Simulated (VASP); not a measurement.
# WSO in VASP: single point with r2SCAN

Aim: the single point of WSO with r2SCAN.

Program: VASP 6.6.1. These are calculated values, not measurements. Logs are shortened: lines on timing, memory, paths and dates and some standing lists are left out, and cuts for length are marked.

## 1. The cell of the first run

The cell holds a slab with vacuum, 3 atoms: a = 2.992 Å, b = 2.992 Å, c = 30.212 Å, α = 90.00°, β = 90.00°, γ = 120.00°.

## 2. Single point, r2SCAN

POSCAR reads:

```
WSO
1.0
    2.9920668932      0.0000000000      0.0000000000
   -1.4960334466      2.5912059394      0.0000000000
    0.0000000000      0.0000000000     30.2124244000
W O S
1 1 1
Direct
    0.3333333333      0.6666666667      0.3030705630
    0.6666666667      0.3333333333      0.3412663190
    0.6666666667      0.3333333333      0.2493351929
```

INCAR.step1 reads:

```
SYSTEM = WSO
PREC     = Accurate       ! precision mode
ENCUT    = 520            ! plane-wave cutoff, eV
ISMEAR   = 1              ! smearing method
SIGMA    = 0.2            ! smearing width, eV
LREAL    = .FALSE.        ! projectors in reciprocal space
LASPH    = .TRUE.         ! aspherical terms in the spheres
NELM     = 80             ! most SCF steps
LDIPOL   = .TRUE.       
IDIPOL   = 3            
DIPOL    = 0.5 0.5 0.298
NBANDS   = 20             ! bands
GGA      = PE             ! functional
ALGO     = Normal         ! electronic algorithm
EDIFF    = 1E-4           ! SCF threshold, eV
LWAVE    = .TRUE.         ! write WAVECAR
LCHARG   = .FALSE.        ! write CHGCAR
```

INCAR.step2 reads:

```
SYSTEM = WSO
PREC     = Accurate       ! precision mode
ENCUT    = 520            ! plane-wave cutoff, eV
EDIFF    = 1E-7           ! SCF threshold, eV
ISMEAR   = 1              ! smearing method
SIGMA    = 0.2            ! smearing width, eV
LREAL    = .FALSE.        ! projectors in reciprocal space
LASPH    = .TRUE.         ! aspherical terms in the spheres
NELM     = 80             ! most SCF steps
ALGO     = Normal         ! electronic algorithm
ISIF     = 2              ! what is computed and relaxed
LWAVE    = .FALSE.        ! write WAVECAR
LCHARG   = .FALSE.        ! write CHGCAR
LDIPOL   = .TRUE.       
IDIPOL   = 3            
DIPOL    = 0.5 0.5 0.298
METAGGA  = R2SCAN         ! meta-GGA
LMIXTAU  = .TRUE.       
NBANDS   = 20             ! bands
ISTART   = 1
```

KPOINTS reads:

```
Automatic mesh
0
G
  6 6 1
  0 0 0
```

Potentials or basis: VASP PAW PBE potentials, release 64 (W_sv, O, S).

Started as:

```bash
cat potpaw_PBE.64/W_sv/POTCAR potpaw_PBE.64/O/POTCAR potpaw_PBE.64/S/POTCAR > POTCAR
cp INCAR.step1 INCAR
mpirun -np 1 vasp_std > vasp.out
cp INCAR.step2 INCAR
mpirun -np 1 vasp_std > vasp.out
```

OUTCAR:

```text
SYSTEM = WSO
   PREC = Accurate
   ENCUT = 520
   EDIFF = 1E-7
   ISMEAR = 1
   LREAL = .FALSE.
   LASPH = .TRUE.
   NELM = 80
   ISIF = 2
   METAGGA = R2SCAN
   ISTART = 1

 ion  position               nearest neighbor table
   1  0.333  0.667  0.303-   2 2.08   2 2.08   2 2.08   3 2.37   3 2.37   3 2.37
   2  0.667  0.333  0.341-   1 2.08   1 2.08   1 2.08
   3  0.667  0.333  0.249-   1 2.37   1 2.37   1 2.37

  LATTYP: Found a hexagonal cell.
 ALAT       =     2.9920668932
 C/A-ratio  =    10.0975096742

  Lattice vectors:

 A1 = (   2.9920668932,   0.0000000000,   0.0000000000)
 A2 = (  -1.4960334466,   2.5912059394,   0.0000000000)
 A3 = (   0.0000000000,   0.0000000000,  30.2124244000)

Analysis of symmetry for initial positions (statically):
=====================================================================
 Subroutine PRICEL returns:
 Original cell was already a primitive cell.

 Routine SETGRP: Setting up the symmetry group for a
 hexagonal supercell.

 Subroutine GETGRP returns: Found  6 space group operations
 (whereof  6 operations were pure point group operations)
 out of a pool of 24 trial point group operations.

The static configuration has the point symmetry C_3v.

Analysis of symmetry for dynamics (positions and initial velocities):
=====================================================================
 Subroutine PRICEL returns:
 Original cell was already a primitive cell.

 Routine SETGRP: Setting up the symmetry group for a
 hexagonal supercell.

 Subroutine GETGRP returns: Found  6 space group operations
 (whereof  6 operations were pure point group operations)
 out of a pool of 24 trial point group operations.

The dynamic configuration has the point symmetry C_3v.

 Subroutine INISYM returns: Found  6 space group operations
 (whereof  6 operations are pure point group operations),
 and found     1 'primitive' translations

----------------------------------------------------------------------------------------

                                     Primitive cell

  volume of cell :     234.2388

  direct lattice vectors                    reciprocal lattice vectors
     2.992066893  0.000000000  0.000000000     0.334217127  0.192960348  0.000000000
    -1.496033447  2.591205939  0.000000000     0.000000000  0.385920696  0.000000000
     0.000000000  0.000000000 30.212424400     0.000000000  0.000000000  0.033098966

  length of vectors
     2.992066893  2.992066893 30.212424400     0.385920696  0.385920696  0.033098966

  position of ions in fractional coordinates (direct lattice)
     0.333333333  0.666666667  0.303070563
     0.666666667  0.333333333  0.341266319
     0.666666667  0.333333333  0.249335193

  ion indices of the primitive-cell ions
   primitive index   ion index
                 1           1
                 2           2
                 3           3

----------------------------------------------------------------------------------------

 KPOINTS: Automatic mesh

Automatic generation of k-mesh.
 Grid dimensions read from file:
 generate k-points for:    6    6    1

 Generating k-lattice:

  Cartesian coordinates                     Fractional coordinates (reciprocal lattice)
     0.055702854  0.032160058  0.000000000     0.166666667 -0.000000000  0.000000000
     0.000000000  0.064320116  0.000000000     0.000000000  0.166666667  0.000000000
     0.000000000  0.000000000  0.033098966     0.000000000  0.000000000  1.000000000

  Length of vectors
     0.064320116  0.064320116  0.033098966

  Shift w.r.t. Gamma in fractional coordinates (k-lattice)
     0.000000000  0.000000000  0.000000000

 Subroutine IBZKPT returns following result:
 ===========================================

 Found      7 irreducible k-points:

 Following reciprocal coordinates:
            Coordinates               Weight
  0.000000  0.000000  0.000000      1.000000
  0.166667  0.000000  0.000000      6.000000
  0.333333  0.000000  0.000000      6.000000
  0.500000  0.000000  0.000000      3.000000
  0.166667  0.166667  0.000000      6.000000
  0.333333  0.166667  0.000000     12.000000
  0.333333  0.333333  0.000000      2.000000
   k-points           NKPTS =      7   k-points in BZ     NKDIM =      7   number of bands    NBANDS=     20
   number of dos      NEDOS =    301   number of ions     NIONS =      3
   total plane-waves  NPLWV = 138240
   dimension x,y,z NGX =    24 NGY =   24 NGZ =  240
   dimension x,y,z NGXF=    48 NGYF=   48 NGZF=  480
   ions per type =               1   1   1
   NGX,Y,Z   is equivalent  to a cutoff of  13.33, 13.33, 13.21 a.u.
   NGXF,Y,Z  is equivalent  to a cutoff of  26.67, 26.67, 26.41 a.u.
 SYSTEM =  WSO
   PREC   = accura    normal or accurate (medium, high low for compatibility)
   ISTART =      1    job   : 0-new  1-cont  2-samecut
   ICHARG =      0    charge: 1-file 2-atom 10-const
   ISPIN  =      1    spin polarized calculation?
   LNONCOLLINEAR =      F non collinear calculations
   LSORBIT =      F    spin-orbit coupling
   LASPH  =      T    aspherical Exc in radial PAW
   ENCUT  =  520.0 eV  38.22 Ry    6.18 a.u.   5.56  5.56 56.18*2*pi/ulx,y,z
   NELM   =     80;   NELMIN=  2; NELMDL=  0     # of ELM steps
   EDIFF  = 0.1E-06   stopping-criterion for ELM
   LREAL  =      F    real-space projection
   EDIFFG = 0.1E-05   stopping-criterion for IOM
   NSW    =      0    number of steps for IOM
   IBRION =     -1    ionic relax: 0-MD 1-quasi-New 2-CG
   NFREE  =      0    steps in history (QN), initial steepest desc. (CG)
   ISIF   =      2    stress and relaxation
   ISYM   =      2    0-nonsym 1-usesym 2-fastsym
   POTIM  = 0.5000    time-step for ionic-motion
   TEBEG  =    0.0;   TEEND  =   0.0 temperature during run
   PSTRESS=    0.0 pullay stress
   NELECT =      26.0000    total number of electrons
   NUPDOWN=      -1.0000    fix difference up-down
   EMIN   =  10.00;   EMAX   =-10.00  energy-range for DOS
   EFERMI =   0.00;   METHOD = LEGACY
   ISMEAR =     1;   SIGMA  =   0.20  broadening in eV -4-tet -1-fermi 0-gaus
   EFERMI_NEDOS =   21; number of points for ismear=-14 and -15
   IALGO  =     38    algorithm
   IMIX   =      4    mixing-type and parameters
     AMIX     =   0.40;   BMIX     =  1.00
     AMIX_MAG =   1.60;   BMIX_MAG =  1.00
  volume/ion in A,a.u.               =      78.08       526.91
  Fermi-wavevector in a.u.,A,eV,Ry     =   0.786767  1.486775  8.422046  0.619003
  Thomas-Fermi vector in A             =   1.891372
   LORBIT       =      0    0 simple, 1 ext, 2 COOP (PROOUT), +10 PAW based schemes
   METAGGA = R2SCAN    functional components
   LHFCALC =     F    Hartree Fock is set to
   AEXX    =    0.0000 exact exchange contribution
   IVDW    =     0    specifies the selected vdW correction
   LEPSILON=     F    determine dielectric tensor
   LRPA    =     F    only Hartree local field effects (RPA)
 non-spin polarized calculation
 Methfessel and Paxton  Order N= 1 SIGMA  =   0.20
  energy-cutoff  :      520.00
  volume of cell :      234.24
 maximum number of plane-waves:      6389
 NGX is ok and might be reduce to    24
   NGX = 11   NGY = 11   NGZ =113

 number of electron      26.0000004 magnetization

 dipolmoment           0.000000      0.000000      0.073293 electrons x Angstroem

 Free energy of the ion-electron system (eV)
  ---------------------------------------------------
  ext. energy  EPLUGINS =         0.00000000
  ---------------------------------------------------
  free energy    TOTEN  =       -69.34111343 eV

  energy without entropy =      -69.34143559  energy(sigma->0) =      -69.34122082

 E-fermi :  -3.2453     XC(G=0):  -2.4218

 val. band max:       -3.4136595681   @ k =   0.0000   0.0000   0.0000
 cond. band min:      -1.7568663020   @ k =   0.3333   0.3333   0.0000
 fundamental gap:      1.6567932660
 Fermi energy:        -3.2452845141

 k-point     1 :       0.0000    0.0000    0.0000
  band No.  band energies     occupation
      1     -80.3200      2.00000
      2     -43.9673      2.00000
      3     -43.5896      2.00000
      4     -43.5896      2.00000
      5     -24.1719      2.00000
      6     -19.3202      2.00000
[... 12 lines left out ...]
     19       1.5303      0.00000
     20       1.9475      0.00000

 k-point     2 :       0.1667    0.0000    0.0000
  band No.  band energies     occupation
      1     -80.3089      2.00000
      2     -43.9337      2.00000
      3     -43.7641      2.00000
      4     -43.6278      2.00000
      5     -23.9921      2.00000
      6     -18.9916      2.00000
[... 12 lines left out ...]
     19       2.4057      0.00000
     20       2.7700      0.00000

 k-point     3 :       0.3333    0.0000    0.0000
  band No.  band energies     occupation
      1     -80.2866      2.00000
      2     -44.1018      2.00000
      3     -43.8634      2.00000
      4     -43.7034      2.00000
      5     -23.7162      2.00000
      6     -18.0953      2.00000
[... 12 lines left out ...]
     19       4.2251      0.00000
     20       4.4641      0.00000

 k-point     4 :       0.5000    0.0000    0.0000
  band No.  band energies     occupation
      1     -80.2755      2.00000
      2     -44.2635      2.00000
      3     -43.8289      2.00000
      4     -43.7407      2.00000
      5     -23.6179      2.00000
      6     -17.4518      2.00000
[... 12 lines left out ...]
     19       5.3892      0.00000
     20       5.6957      0.00000

 k-point     5 :       0.1667    0.1667    0.0000
  band No.  band energies     occupation
      1     -80.2922      2.00000
      2     -43.9880      2.00000
      3     -43.8802      2.00000
      4     -43.7180      2.00000
      5     -23.7708      2.00000
      6     -18.3577      2.00000
[... 12 lines left out ...]
     19       3.6845      0.00000
     20       4.2271      0.00000

 k-point     6 :       0.3333    0.1667    0.0000
  band No.  band energies     occupation
      1     -80.2755      2.00000
      2     -44.1805      2.00000
      3     -43.8323      2.00000
      4     -43.8265      2.00000
      5     -23.6024      2.00000
      6     -17.4619      2.00000
[... 12 lines left out ...]
     19       5.4912      0.00000
     20       6.1054      0.00000

 k-point     7 :       0.3333    0.3333    0.0000
  band No.  band energies     occupation
      1     -80.2699      2.00000
      2     -44.1021      2.00000
      3     -44.0136      2.00000
      4     -43.8117      2.00000
      5     -23.5435      2.00000
      6     -17.0785      2.00000
[... 12 lines left out ...]
     19       6.7741      0.00000
     20       8.3108      0.00000

------------------------ aborting loop because EDIFF is reached ----------------------------------------

 vacuum level on the upper side and lower side of the slab       (xc-potential included)         0.839        -0.843

  FORCE on cell =-STRESS in cart. coord.  units (eV):
  Direction    XX          YY          ZZ          XY          YZ          ZX
  --------------------------------------------------------------------------------------
  -------------------------------------------------------------------------------------
  Total        0.3636594      0.3636594      0.2437363      0.0000000      0.0000000      0.0000000
  in kB        2.4874055      2.4874055      1.6671397      0.0000000      0.0000000      0.0000000
  external PRESSURE =       2.2139836 kB  Pullay stress =       0.0000000 kB

 VOLUME and BASIS-vectors are now :
 -----------------------------------------------------------------------------
  energy-cutoff  :      520.00
  volume of cell :      234.24
      direct lattice vectors                 reciprocal lattice vectors
     2.992066893  0.000000000  0.000000000     0.334217127  0.192960348  0.000000000
    -1.496033447  2.591205939  0.000000000     0.000000000  0.385920696  0.000000000
     0.000000000  0.000000000 30.212424400     0.000000000  0.000000000  0.033098966

 POSITION                                       TOTAL-FORCE (eV/Angst)
 -----------------------------------------------------------------------------------
     -0.00000      1.72747      9.15650         0.000000      0.000000     -0.158480
      1.49603      0.86374     10.31048        -0.000000      0.000000      0.195483
      1.49603      0.86374      7.53302         0.000000     -0.000000     -0.037003
 -----------------------------------------------------------------------------------
    total drift:                               -0.000000      0.000000      0.002882

  FREE ENERGIE OF THE ION-ELECTRON SYSTEM (eV)
  ---------------------------------------------------
  free  energy   TOTEN  =       -69.3411134321 eV

  energy  without entropy=      -69.3414355920  energy(sigma->0) =      -69.34122082

 vacuum level on the upper side and lower side of the slab         3.216         1.506
```

Wall time 1.9 min (1 thread of Intel Xeon 6975P-C (Granite Rapids), shared host); peak memory 0.4 GiB.

What came out:

- Free energy: -69.3411 eV
- Largest force: 0.195 eV/Å
- Band gap on the k mesh: 1.66 eV, indirect (least direct gap 2.57 eV)

Forces in eV/Å, atoms in the order of the input:
```
W    0.000  0.000 -0.158
O    0.000  0.000  0.195
S    0.000  0.000 -0.037
```

Caveat: the PAW data sets were made with another functional, which shifts forces and pressure a little; spin-orbit coupling is left out, which moves the levels of the heavy elements.
